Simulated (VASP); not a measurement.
# Fe (P6_3/mmc) in VASP: single point with PBE

Aim: the single point of Fe with PBE.

Program: VASP 6.6.1. These are calculated values, not measurements. Logs are shortened: lines on timing, memory, paths and dates and some standing lists are left out, and cuts for length are marked.

### Step 1. The cell of the first run

The structure is hexagonal, space group P6_3/mmc (No. 194). Conventional cell: a = 2.542 Å, b = 2.542 Å, c = 4.008 Å, α = 90.00°, β = 90.00°, γ = 120.00°. Fe (site symmetry -6m2) has 12 Fe at 2.48 to 2.54 Å within 3.3 Å.

This isn't the form of Fe at room conditions, which is bcc.

### Step 2. Single point, PBE (11.22 Å³/atom)

The input, INCAR:

```
PREC = Accurate ; ENCUT = 690
EDIFF = 1E-6 ; ISMEAR = 0
SIGMA = 0.1 ; LREAL = False
LASPH = True ; NELM = 120
ALGO = Normal ; ISIF = 2
LWAVE = False ; LCHARG = False
GGA = PE ; NBANDS = 23
GGA_COMPAT = False
```

The input, KPOINTS:

```
Automatic mesh
0
Gamma
  21 21 12
```

The input, POSCAR:

```
Fe
1.0
    2.5424967806      0.0000000000      0.0000000000
   -1.2712483903      2.2018668011      0.0000000000
    0.0000000000      0.0000000000      4.0078478397
Fe
2
Direct
    0.3333333333      0.6666666667      0.2500000000
    0.6666666667      0.3333333333      0.7500000000
```

Potentials or basis: VASP PAW PBE potentials, release 64 (Fe_sv).

Run with:

```bash
> cat potpaw_PBE.64/Fe_sv/POTCAR > POTCAR
> mpirun -np 1 vasp_std > vasp.out
```

OUTCAR:

```text
PREC = Accurate
   ENCUT = 690
   EDIFF = 1E-6
   ISMEAR = 0
   LREAL = False
   LASPH = True
   NELM = 120
   ISIF = 2
   GGA = PE

 ion  position               nearest neighbor table
   1  0.333  0.667  0.250-   2 2.48   2 2.48   2 2.48   2 2.48   2 2.48   2 2.48
   2  0.667  0.333  0.750-   1 2.48   1 2.48   1 2.48   1 2.48   1 2.48   1 2.48

  LATTYP: Found a hexagonal cell.
 ALAT       =     2.5424967806
 C/A-ratio  =     1.5763433292

  Lattice vectors:

 A1 = (   2.5424967806,   0.0000000000,   0.0000000000)
 A2 = (  -1.2712483903,   2.2018668011,   0.0000000000)
 A3 = (   0.0000000000,   0.0000000000,   4.0078478397)

Analysis of symmetry for initial positions (statically):
=====================================================================
 Subroutine PRICEL returns:
 Original cell was already a primitive cell.

 Routine SETGRP: Setting up the symmetry group for a
 hexagonal supercell.

 Subroutine GETGRP returns: Found 24 space group operations
 (whereof 12 operations were pure point group operations)
 out of a pool of 24 trial point group operations.

The static configuration has the point symmetry D_3d.
 The point group associated with its full space group is D_6h.

Analysis of symmetry for dynamics (positions and initial velocities):
=====================================================================
 Subroutine PRICEL returns:
 Original cell was already a primitive cell.

 Routine SETGRP: Setting up the symmetry group for a
 hexagonal supercell.

 Subroutine GETGRP returns: Found 24 space group operations
 (whereof 12 operations were pure point group operations)
 out of a pool of 24 trial point group operations.

The dynamic configuration has the point symmetry D_3d.
 The point group associated with its full space group is D_6h.

 Subroutine INISYM returns: Found 24 space group operations
 (whereof 12 operations are pure point group operations),
 and found     1 'primitive' translations

----------------------------------------------------------------------------------------

                                     Primitive cell

  volume of cell :      22.4369

  direct lattice vectors                    reciprocal lattice vectors
     2.542496781  0.000000000  0.000000000     0.393314166  0.227080039  0.000000000
    -1.271248390  2.201866801  0.000000000     0.000000000  0.454160079  0.000000000
     0.000000000  0.000000000  4.007847840     0.000000000  0.000000000  0.249510470

  length of vectors
     2.542496781  2.542496781  4.007847840     0.454160079  0.454160079  0.249510470

  position of ions in fractional coordinates (direct lattice)
     0.333333333  0.666666667  0.250000000
     0.666666667  0.333333333  0.750000000

  ion indices of the primitive-cell ions
   primitive index   ion index
                 1           1
                 2           2

----------------------------------------------------------------------------------------

 KPOINTS: Automatic mesh

Automatic generation of k-mesh.
 Grid dimensions read from file:
 generate k-points for:   21   21   12

 Generating k-lattice:

  Cartesian coordinates                     Fractional coordinates (reciprocal lattice)
     0.018729246  0.010813335  0.000000000     0.047619048  0.000000000  0.000000000
     0.000000000  0.021626670  0.000000000     0.000000000  0.047619048  0.000000000
     0.000000000  0.000000000  0.020792539     0.000000000  0.000000000  0.083333333

  Length of vectors
     0.021626670  0.021626670  0.020792539

  Shift w.r.t. Gamma in fractional coordinates (k-lattice)
     0.000000000  0.000000000  0.000000000

 Subroutine IBZKPT returns following result:
 ===========================================

 Found    336 irreducible k-points:

 Following reciprocal coordinates:
            Coordinates               Weight
  0.000000  0.000000  0.000000      1.000000
  0.047619 -0.000000  0.000000      6.000000
  0.095238  0.000000  0.000000      6.000000
  0.142857 -0.000000  0.000000      6.000000
  0.190476  0.000000  0.000000      6.000000
  0.238095  0.000000  0.000000      6.000000
[... 16 lines left out ...]
  0.142857  0.095238  0.000000     12.000000
  0.190476  0.095238  0.000000     12.000000
 [... further k-points ...]
   k-points           NKPTS =    336   k-points in BZ     NKDIM =    336   number of bands    NBANDS=     23
   number of dos      NEDOS =    301   number of ions     NIONS =      2
   total plane-waves  NPLWV =  20736
   dimension x,y,z NGX =    24 NGY =   24 NGZ =   36
   dimension x,y,z NGXF=    48 NGYF=   48 NGZF=   72
   ions per type =               2
   NGX,Y,Z   is equivalent  to a cutoff of  15.69, 15.69, 14.93 a.u.
   NGXF,Y,Z  is equivalent  to a cutoff of  31.39, 31.39, 29.87 a.u.
 SYSTEM =  unknown system
   PREC   = accura    normal or accurate (medium, high low for compatibility)
   ISTART =      0    job   : 0-new  1-cont  2-samecut
   ICHARG =      2    charge: 1-file 2-atom 10-const
   ISPIN  =      1    spin polarized calculation?
   LNONCOLLINEAR =      F non collinear calculations
   LSORBIT =      F    spin-orbit coupling
   LASPH  =      T    aspherical Exc in radial PAW
   ENCUT  =  690.0 eV  50.71 Ry    7.12 a.u.   5.45  5.45  8.58*2*pi/ulx,y,z
   NELM   =    120;   NELMIN=  2; NELMDL= -5     # of ELM steps
   EDIFF  = 0.1E-05   stopping-criterion for ELM
   LREAL  =      F    real-space projection
   EDIFFG = 0.1E-04   stopping-criterion for IOM
   NSW    =      0    number of steps for IOM
   IBRION =     -1    ionic relax: 0-MD 1-quasi-New 2-CG
   NFREE  =      0    steps in history (QN), initial steepest desc. (CG)
   ISIF   =      2    stress and relaxation
   ISYM   =      2    0-nonsym 1-usesym 2-fastsym
   POTIM  = 0.5000    time-step for ionic-motion
   TEBEG  =    0.0;   TEEND  =   0.0 temperature during run
   PSTRESS=    0.0 pullay stress
   NELECT =      32.0000    total number of electrons
   NUPDOWN=      -1.0000    fix difference up-down
   EMIN   =  10.00;   EMAX   =-10.00  energy-range for DOS
   EFERMI =   0.00;   METHOD = LEGACY
   ISMEAR =     0;   SIGMA  =   0.10  broadening in eV -4-tet -1-fermi 0-gaus
   EFERMI_NEDOS =   21; number of points for ismear=-14 and -15
   IALGO  =     38    algorithm
   IMIX   =      4    mixing-type and parameters
     AMIX     =   0.40;   BMIX     =  1.00
     AMIX_MAG =   1.60;   BMIX_MAG =  1.00
  volume/ion in A,a.u.               =      11.22        75.71
  Fermi-wavevector in a.u.,A,eV,Ry     =   1.842768  3.482326 46.202567  3.395793
  Thomas-Fermi vector in A             =   2.894604
   LORBIT       =      0    0 simple, 1 ext, 2 COOP (PROOUT), +10 PAW based schemes
   GGA     = PE    functional components
   LHFCALC =     F    Hartree Fock is set to
   AEXX    =    0.0000 exact exchange contribution
   IVDW    =     0    specifies the selected vdW correction
   LEPSILON=     F    determine dielectric tensor
   LRPA    =     F    only Hartree local field effects (RPA)
 non-spin polarized calculation
 Gauss-broadening in eV      SIGMA  =   0.10
  energy-cutoff  :      690.00
  volume of cell :       22.44
 maximum number of plane-waves:       954
 NGX is ok and might be reduce to    24

 number of electron      32.0000015 magnetization

 Free energy of the ion-electron system (eV)
  ---------------------------------------------------
  ext. energy  EPLUGINS =         0.00000000
  ---------------------------------------------------
  free energy    TOTEN  =       -16.40841633 eV

  energy without entropy =      -16.39301451  energy(sigma->0) =      -16.40071542

 E-fermi :  12.2604     XC(G=0): -13.8354

 val. band max:       12.2587358203   @ k =   0.2857   0.0952   0.0000
 cond. band min:      12.2622620467   @ k =   0.0952   0.0952   0.3333
 fundamental gap:      0.0035262264
 Fermi energy:        12.2603666456

 k-point     1 :       0.0000    0.0000    0.0000
  band No.  band energies     occupation
      1     -74.8640      2.00000
      2     -74.7729      2.00000
      3     -41.1263      2.00000
      4     -40.7288      2.00000
      5     -40.7288      2.00000
      6     -40.6558      2.00000
[... 15 lines left out ...]
     22      32.9140      0.00000
     23      36.2706      0.00000

 k-point     2 :       0.0476   -0.0000    0.0000
  band No.  band energies     occupation
      1     -74.8626      2.00000
      2     -74.7724      2.00000
      3     -41.1230      2.00000
      4     -40.7353      2.00000
      5     -40.7310      2.00000
      6     -40.6624      2.00000
[... 15 lines left out ...]
     22      32.5684      0.00000
     23      34.7748      0.00000

 k-point     3 :       0.0952    0.0000    0.0000
  band No.  band energies     occupation
      1     -74.8583      2.00000
      2     -74.7708      2.00000
      3     -41.1132      2.00000
      4     -40.7541      2.00000
      5     -40.7375      2.00000
      6     -40.6820      2.00000
[... 15 lines left out ...]
     22      31.2973      0.00000
     23      33.7766      0.00000

 k-point     4 :       0.1429   -0.0000    0.0000
  band No.  band energies     occupation
      1     -74.8515      2.00000
      2     -74.7684      2.00000
      3     -41.0975      2.00000
      4     -40.7837      2.00000
      5     -40.7474      2.00000
      6     -40.7127      2.00000
[... 15 lines left out ...]
     22      29.4309      0.00000
     23      32.5939      0.00000

 k-point     5 :       0.1905    0.0000    0.0000
  band No.  band energies     occupation
      1     -74.8427      2.00000
      2     -74.7656      2.00000
      3     -41.0766      2.00000
      4     -40.8219      2.00000
      5     -40.7598      2.00000
      6     -40.7516      2.00000
[... 434 lines left out ...]
 k-point    22 :       0.0952    0.0952    0.0000
  band No.  band energies     occupation
      1     -74.8477      2.00000
      2     -74.7671      2.00000
      3     -41.0883      2.00000
      4     -40.7947      2.00000
      5     -40.7660      2.00000
      6     -40.7186      2.00000
[... 15 lines left out ...]
     22      29.2281      0.00000
     23      30.0484      0.00000

 k-point    23 :       0.1429    0.0952    0.0000
  band No.  band energies     occupation
      1     -74.8392      2.00000
      2     -74.7645      2.00000
      3     -41.0679      2.00000
      4     -40.8274      2.00000
      5     -40.7943      2.00000
      6     -40.7403      2.00000
[... 15 lines left out ...]
     22      27.5156      0.00000
     23      28.8221      0.00000

 k-point    24 :       0.1905    0.0952    0.0000
  band No.  band energies     occupation
      1     -74.8293      2.00000
      2     -74.7619      2.00000
      3     -41.0433      2.00000
      4     -40.8662      2.00000
      5     -40.8259      2.00000
      6     -40.7626      2.00000
[... 15 lines left out ...]
     22      25.6263      0.00000
     23      27.8957      0.00000

 [... further k-points ...]

------------------------ aborting loop because EDIFF is reached ----------------------------------------

  FORCE on cell =-STRESS in cart. coord.  units (eV):
  Direction    XX          YY          ZZ          XY          YZ          ZX
  --------------------------------------------------------------------------------------
  -------------------------------------------------------------------------------------
  Total       -3.3150651     -3.3150651     -3.3236143     -0.0000000      0.0000000     -0.0000000
  in kB     -236.7227334   -236.7227334   -237.3332164     -0.0000000      0.0000000     -0.0000000
  external PRESSURE =    -236.9262277 kB  Pullay stress =       0.0000000 kB

 VOLUME and BASIS-vectors are now :
 -----------------------------------------------------------------------------
  energy-cutoff  :      690.00
  volume of cell :       22.44
      direct lattice vectors                 reciprocal lattice vectors
     2.542496781  0.000000000  0.000000000     0.393314166  0.227080039  0.000000000
    -1.271248390  2.201866801  0.000000000     0.000000000  0.454160079  0.000000000
     0.000000000  0.000000000  4.007847840     0.000000000  0.000000000  0.249510470

 POSITION                                       TOTAL-FORCE (eV/Angst)
 -----------------------------------------------------------------------------------
     -0.00000      1.46791      1.00196         0.000000     -0.000000      0.000000
      1.27125      0.73396      3.00589        -0.000000      0.000000      0.000000
 -----------------------------------------------------------------------------------
    total drift:                               -0.000000      0.000000     -0.000000

  FREE ENERGIE OF THE ION-ELECTRON SYSTEM (eV)
  ---------------------------------------------------
  free  energy   TOTEN  =       -16.4084163317 eV

  energy  without entropy=      -16.3930145111  energy(sigma->0) =      -16.40071542
```

Run time: 3 min. Hardware: 1 thread of Intel Xeon Platinum 8175M at 2.50GHz (Skylake/Cascade Lake), shared host; peak memory 0.31 GiB.

Results:

```
Free energy            : -16.4084 eV
Pressure               : -23.7 GPa
Band gap on the k mesh : zero (bands 16 and 17 overlap by 1.65 eV)
```

Caveat: the cell stands under tension; the run has no spin polarisation.
